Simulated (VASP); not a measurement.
# Be2CdTe3 (I4mm) in VASP: single point with PBE

Aim: the single point of Be2CdTe3 with PBE.

Everything below comes from runs of VASP 6.6.1. Logs are shortened: lines on timing, memory, paths and dates and some standing lists are left out, and cuts for length are marked.

## Step 1: The cell of the first run

It takes space group I4mm (No. 107, tetragonal). Conventional cell: a = 5.310 Å, b = 5.310 Å, c = 9.850 Å, α = 90.00°, β = 90.00°, γ = 90.00°. Within 3.2 Å of Be (site symmetry 2mm) lie 4 Te at 2.46 to 2.66 Å and 2 Cd at 2.72 Å. Cd (site symmetry 4mm) has 4 Be at 2.72 Å and 4 Te at 3.26 Å within 3.6 Å. Te (site symmetry 2mm) has 2 Be at 2.46 to 2.47 Å and 2 Cd at 3.26 Å within 3.3 Å. Te (site symmetry 4mm) has 4 Be at 2.66 Å and 8 Te at 3.61 to 3.64 Å and 4 Cd at 3.79 Å within 3.8 Å.

The cell was generated, and may not be a known phase.

## Step 2: Single point, PBE

The input, INCAR:

```
SYSTEM = Be2CdTe3
PREC = Accurate
ENCUT = 600
EDIFF = 1E-6
ISMEAR = 0
SIGMA = 0.2
LREAL = .FALSE.
LASPH = .TRUE.
NELM = 120
ALGO = Normal
ISIF = 2
LWAVE = .FALSE.
LCHARG = .TRUE.
GGA = PE
LELF = .TRUE.
LVHAR = .TRUE.
NBANDS = 26
GGA_COMPAT = .FALSE.
```

The input, KPOINTS:

```
Automatic mesh
0
G
  4 4 4
  0 0 0
```

The input, POSCAR:

```
Be2CdTe3
1.0
   -2.6549085238      2.6549085238      4.9251763913
    2.6549085238     -2.6549085238      4.9251763913
    2.6549085238      2.6549085238     -4.9251763913
Be Cd Te
2 1 3
Direct
    0.8929342163      0.3929342163      0.5000000000
    0.3929342163      0.8929342163      0.5000000000
    0.3339805230      0.3339805230      0.0000000000
    0.1421793746      0.6421793746      0.5000000000
    0.6421793746      0.1421793746      0.5000000000
   -0.1099909950     -0.1099909950      0.0000000000
```

Potentials or basis: VASP PAW PBE potentials, release 64 (Be, Cd, Te).

The run is started by

```sh
> cat potpaw_PBE.64/Be/POTCAR potpaw_PBE.64/Cd/POTCAR potpaw_PBE.64/Te/POTCAR > POTCAR
> mpirun -np 1 vasp_std > vasp.out
```

OUTCAR:

```text
SYSTEM = Be2CdTe3
   PREC = Accurate
   ENCUT = 600
   EDIFF = 1E-6
   ISMEAR = 0
   LREAL = .FALSE.
   LASPH = .TRUE.
   NELM = 120
   ISIF = 2
   GGA = PE

 ion  position               nearest neighbor table
   1  0.893  0.393  0.500-   4 2.46   5 2.47   6 2.66   6 2.66   3 2.72   3 2.72
   2  0.393  0.893  0.500-   5 2.46   4 2.47   6 2.66   6 2.66   3 2.72   3 2.72
   3  0.334  0.334  0.000-   1 2.72   2 2.72   1 2.72   2 2.72   4 3.26   5 3.26   4 3.26   5 3.26

   4  0.142  0.642  0.500-   1 2.46   2 2.47   3 3.26   3 3.26   6 3.61   6 3.61   6 3.64   6 3.64

   5  0.642  0.142  0.500-   2 2.46   1 2.47   3 3.26   3 3.26   6 3.61   6 3.61   6 3.64   6 3.64

   6  0.890  0.890  0.000-   2 2.66   1 2.66   1 2.66   2 2.66   5 3.61   4 3.61   4 3.61   5 3.61
                             4 3.64   5 3.64   5 3.64   4 3.64

  LATTYP: Found a body centered tetragonal cell.
 ALAT       =     5.3098170476
 C/A-ratio  =     1.8551209381

  Lattice vectors:

 A1 = (  -2.6549085238,   2.6549085238,   4.9251763913)
 A2 = (   2.6549085238,  -2.6549085238,   4.9251763913)
 A3 = (   2.6549085238,   2.6549085238,  -4.9251763913)

Analysis of symmetry for initial positions (statically):
=====================================================================
 Subroutine PRICEL returns:
 Original cell was already a primitive cell.

 Routine SETGRP: Setting up the symmetry group for a
 body centered tetragonal supercell.

 Subroutine GETGRP returns: Found  8 space group operations
 (whereof  8 operations were pure point group operations)
 out of a pool of 16 trial point group operations.

The static configuration has the point symmetry C_4v.

Analysis of symmetry for dynamics (positions and initial velocities):
=====================================================================
 Subroutine PRICEL returns:
 Original cell was already a primitive cell.

 Routine SETGRP: Setting up the symmetry group for a
 body centered tetragonal supercell.

 Subroutine GETGRP returns: Found  8 space group operations
 (whereof  8 operations were pure point group operations)
 out of a pool of 16 trial point group operations.

The dynamic configuration has the point symmetry C_4v.

 Subroutine INISYM returns: Found  8 space group operations
 (whereof  8 operations are pure point group operations),
 and found     1 'primitive' translations

----------------------------------------------------------------------------------------

                                     Primitive cell

  volume of cell :     138.8612

  direct lattice vectors                    reciprocal lattice vectors
    -2.654908524  2.654908524  4.925176391     0.000000000  0.188330406  0.101519207
     2.654908524 -2.654908524  4.925176391     0.188330406  0.000000000  0.101519207
     2.654908524  2.654908524 -4.925176391     0.188330406  0.188330406  0.000000000

  length of vectors
     6.193096239  6.193096239  6.193096239     0.213949740  0.213949740  0.266339414

  position of ions in fractional coordinates (direct lattice)
     0.892934216  0.392934216  0.500000000
     0.392934216  0.892934216  0.500000000
     0.333980523  0.333980523  0.000000000
     0.142179375  0.642179375  0.500000000
     0.642179375  0.142179375  0.500000000
     0.890009005  0.890009005  0.000000000

  ion indices of the primitive-cell ions
   primitive index   ion index
                 1           1
                 2           2
                 3           3
                 4           4
                 5           5
                 6           6

----------------------------------------------------------------------------------------

 KPOINTS: Automatic mesh

Automatic generation of k-mesh.
 Grid dimensions read from file:
 generate k-points for:    4    4    4

 Generating k-lattice:

  Cartesian coordinates                     Fractional coordinates (reciprocal lattice)
     0.000000000  0.047082601  0.025379802     0.250000000  0.000000000  0.000000000
     0.047082601  0.000000000  0.025379802     0.000000000  0.250000000  0.000000000
     0.047082601  0.047082601  0.000000000     0.000000000  0.000000000  0.250000000

  Length of vectors
     0.053487435  0.053487435  0.066584854

  Shift w.r.t. Gamma in fractional coordinates (k-lattice)
     0.000000000  0.000000000  0.000000000

 Subroutine IBZKPT returns following result:
 ===========================================

 Found     13 irreducible k-points:

 Following reciprocal coordinates:
            Coordinates               Weight
  0.000000  0.000000  0.000000      1.000000
  0.250000  0.000000  0.000000      8.000000
  0.500000  0.000000  0.000000      4.000000
  0.250000  0.250000  0.000000      8.000000
  0.500000  0.250000  0.000000     16.000000
 -0.250000  0.250000  0.000000      4.000000
  0.500000  0.500000  0.000000      2.000000
  0.250000  0.250000  0.250000      2.000000
 -0.250000  0.250000  0.250000      4.000000
  0.500000  0.500000  0.250000      4.000000
 -0.250000  0.500000  0.250000      8.000000
 -0.250000 -0.250000  0.250000      2.000000
  0.500000  0.500000  0.500000      1.000000
   k-points           NKPTS =     13   k-points in BZ     NKDIM =     13   number of bands    NBANDS=     26
   number of dos      NEDOS =    301   number of ions     NIONS =      6
   total plane-waves  NPLWV = 125000
   dimension x,y,z NGX =    50 NGY =   50 NGZ =   50
   dimension x,y,z NGXF=   100 NGYF=  100 NGZF=  100
   ions per type =               2   1   3
   NGX,Y,Z   is equivalent  to a cutoff of  13.42, 13.42, 13.42 a.u.
   NGXF,Y,Z  is equivalent  to a cutoff of  26.84, 26.84, 26.84 a.u.
 SYSTEM =  Be2CdTe3
   PREC   = accura    normal or accurate (medium, high low for compatibility)
   ISTART =      0    job   : 0-new  1-cont  2-samecut
   ICHARG =      2    charge: 1-file 2-atom 10-const
   ISPIN  =      1    spin polarized calculation?
   LNONCOLLINEAR =      F non collinear calculations
   LSORBIT =      F    spin-orbit coupling
   LASPH  =      T    aspherical Exc in radial PAW
   ENCUT  =  600.0 eV  44.10 Ry    6.64 a.u.  12.37 12.37 12.37*2*pi/ulx,y,z
   NELM   =    120;   NELMIN=  2; NELMDL= -5     # of ELM steps
   EDIFF  = 0.1E-05   stopping-criterion for ELM
   LREAL  =      F    real-space projection
   EDIFFG = 0.1E-04   stopping-criterion for IOM
   NSW    =      0    number of steps for IOM
   IBRION =     -1    ionic relax: 0-MD 1-quasi-New 2-CG
   NFREE  =      0    steps in history (QN), initial steepest desc. (CG)
   ISIF   =      2    stress and relaxation
   ISYM   =      2    0-nonsym 1-usesym 2-fastsym
   POTIM  = 0.5000    time-step for ionic-motion
   TEBEG  =    0.0;   TEEND  =   0.0 temperature during run
   PSTRESS=    0.0 pullay stress
   NELECT =      34.0000    total number of electrons
   NUPDOWN=      -1.0000    fix difference up-down
   EMIN   =  10.00;   EMAX   =-10.00  energy-range for DOS
   EFERMI =   0.00;   METHOD = LEGACY
   ISMEAR =     0;   SIGMA  =   0.20  broadening in eV -4-tet -1-fermi 0-gaus
   EFERMI_NEDOS =   21; number of points for ismear=-14 and -15
   IALGO  =     38    algorithm
   IMIX   =      4    mixing-type and parameters
     AMIX     =   0.40;   BMIX     =  1.00
     AMIX_MAG =   1.60;   BMIX_MAG =  1.00
  volume/ion in A,a.u.               =      23.14       156.18
  Fermi-wavevector in a.u.,A,eV,Ry     =   1.024175  1.935410 14.271619  1.048934
  Thomas-Fermi vector in A             =   2.157948
   LORBIT       =      0    0 simple, 1 ext, 2 COOP (PROOUT), +10 PAW based schemes
   GGA     = PE    functional components
   LHFCALC =     F    Hartree Fock is set to
   AEXX    =    0.0000 exact exchange contribution
   IVDW    =     0    specifies the selected vdW correction
   LEPSILON=     F    determine dielectric tensor
   LRPA    =     F    only Hartree local field effects (RPA)
 non-spin polarized calculation
 Gauss-broadening in eV      SIGMA  =   0.20
  energy-cutoff  :      600.00
  volume of cell :      138.86
 maximum number of plane-waves:      4651
 NGX is ok and might be reduce to    50

 number of electron      34.0000001 magnetization

 Free energy of the ion-electron system (eV)
  ---------------------------------------------------
  ext. energy  EPLUGINS =         0.00000000
  ---------------------------------------------------
  free energy    TOTEN  =       -15.74781216 eV

  energy without entropy =      -15.64232852  energy(sigma->0) =      -15.69507034

 E-fermi :   5.4377     XC(G=0):  -9.7102

 val. band max:        5.4369383146   @ k =  -0.2500  -0.2500   0.2500
 cond. band min:       5.4482846919   @ k =   0.2500   0.2500   0.0000
 fundamental gap:      0.0113463773
 Fermi energy:         5.4376960584

 k-point     1 :       0.0000    0.0000    0.0000
  band No.  band energies     occupation
      1      -7.2942      2.00000
      2      -5.0166      2.00000
      3      -4.5498      2.00000
      4      -3.0923      2.00000
      5      -2.9320      2.00000
      6      -2.9320      2.00000
[... 18 lines left out ...]
     25      10.9079      0.00000
     26      13.5999      0.00000

 k-point     2 :       0.2500    0.0000    0.0000
  band No.  band energies     occupation
      1      -7.0077      2.00000
      2      -5.2781      2.00000
      3      -4.8330      2.00000
      4      -3.1029      2.00000
      5      -2.9316      2.00000
      6      -2.9205      2.00000
[... 18 lines left out ...]
     25      11.2832      0.00000
     26      12.4709      0.00000

 k-point     3 :       0.5000    0.0000    0.0000
  band No.  band energies     occupation
      1      -6.4650      2.00000
      2      -5.8593      2.00000
      3      -5.0350      2.00000
      4      -3.0892      2.00000
      5      -2.9516      2.00000
      6      -2.9198      2.00000
[... 253 lines left out ...]
 k-point    12 :      -0.2500   -0.2500    0.2500
  band No.  band energies     occupation
      1      -7.0177      2.00000
      2      -5.1520      2.00000
      3      -5.0973      2.00000
      4      -2.9906      2.00000
      5      -2.9213      2.00000
      6      -2.9213      2.00000
[... 18 lines left out ...]
     25      11.9726      0.00000
     26      11.9726      0.00000

 k-point    13 :       0.5000    0.5000    0.5000
  band No.  band energies     occupation
      1      -6.3618      2.00000
      2      -6.0783      2.00000
      3      -5.1700      2.00000
      4      -2.9097      2.00000
      5      -2.9097      2.00000
      6      -2.9050      2.00000
[... 18 lines left out ...]
     25      10.1244      0.00000
     26      10.8470      0.00000

------------------------ aborting loop because EDIFF is reached ----------------------------------------

  FORCE on cell =-STRESS in cart. coord.  units (eV):
  Direction    XX          YY          ZZ          XY          YZ          ZX
  --------------------------------------------------------------------------------------
  -------------------------------------------------------------------------------------
  Total        0.1188941      0.1188941      0.1506244      0.0000000      0.0000000      0.0000000
  in kB        1.3717976      1.3717976      1.7379009      0.0000000      0.0000000      0.0000000
  external PRESSURE =       1.4938321 kB  Pullay stress =       0.0000000 kB

 VOLUME and BASIS-vectors are now :
 -----------------------------------------------------------------------------
  energy-cutoff  :      600.00
  volume of cell :      138.86
      direct lattice vectors                 reciprocal lattice vectors
    -2.654908524  2.654908524  4.925176391     0.000000000  0.188330406  0.101519207
     2.654908524 -2.654908524  4.925176391     0.188330406  0.000000000  0.101519207
     2.654908524  2.654908524 -4.925176391     0.188330406  0.188330406  0.000000000

 POSITION                                       TOTAL-FORCE (eV/Angst)
 -----------------------------------------------------------------------------------
      0.00000      2.65491      3.87054        -0.000000     -0.000000     -0.011050
      2.65491      0.00000      3.87054         0.000000      0.000000     -0.011050
      0.00000      0.00000      3.28983        -0.000000     -0.000000      0.002058
      2.65491      0.00000      1.40052         0.000000     -0.000000      0.002464
      0.00000      2.65491      1.40052        -0.000000      0.000000      0.002464
      0.00000      0.00000      8.76690         0.000000      0.000000      0.015113
 -----------------------------------------------------------------------------------
    total drift:                               -0.000000     -0.000000     -0.000580

  FREE ENERGIE OF THE ION-ELECTRON SYSTEM (eV)
  ---------------------------------------------------
  free  energy   TOTEN  =       -15.7478121620 eV

  energy  without entropy=      -15.6423285209  energy(sigma->0) =      -15.69507034
```

Wall time 97 s (1 thread of Intel Xeon 8481C, shared host); peak memory 0.38 GiB.

What came out:

- Free energy: -15.7478 eV
- Pressure: 0.1 GPa
- Largest force: 0.015 eV/Å
- Band gap on the k mesh: zero (bands 17 and 18 overlap by 1.32 eV)

Forces in eV/Å, atoms in the order of the input:
```
Be   0.000  0.000 -0.011
Be   0.000  0.000 -0.011
Cd   0.000  0.000  0.002
Te   0.000  0.000  0.002
Te   0.000  0.000  0.002
Te   0.000  0.000  0.015
```

Levels at points of the mesh, in eV from the Fermi level:
| k point | band 13 | band 14 | band 15 | band 16 | band 17 | band 18 | band 19 | band 20 | band 21 | band 22 |
| --- | --- | --- | --- | --- | --- | --- | --- | --- | --- | --- |
| (0.00, 0.00, 0.00) | -2.92 | -2.92 | -2.69 | -0.91 | -0.91 | -0.87 | 2.06 | 2.98 | 2.98 | 4.35 |
| (0.50, 0.00, 0.00) | -2.54 | -1.97 | -1.26 | -0.95 | -0.81 | 0.78 | 0.87 | 0.99 | 2.44 | 3.82 |
| (0.50, 0.50, 0.00) | -3.48 | -1.31 | -0.57 | 0.02 | 0.21 | 0.62 | 2.85 | 2.93 | 3.62 | 3.87 |
| (0.50, 0.50, 0.50) | -1.25 | -1.25 | -1.18 | 0.00 | 0.00 | 0.28 | 0.43 | 1.58 | 1.58 | 3.23 |

Caveat: spin-orbit coupling is left out, which moves the levels of the heavy elements.
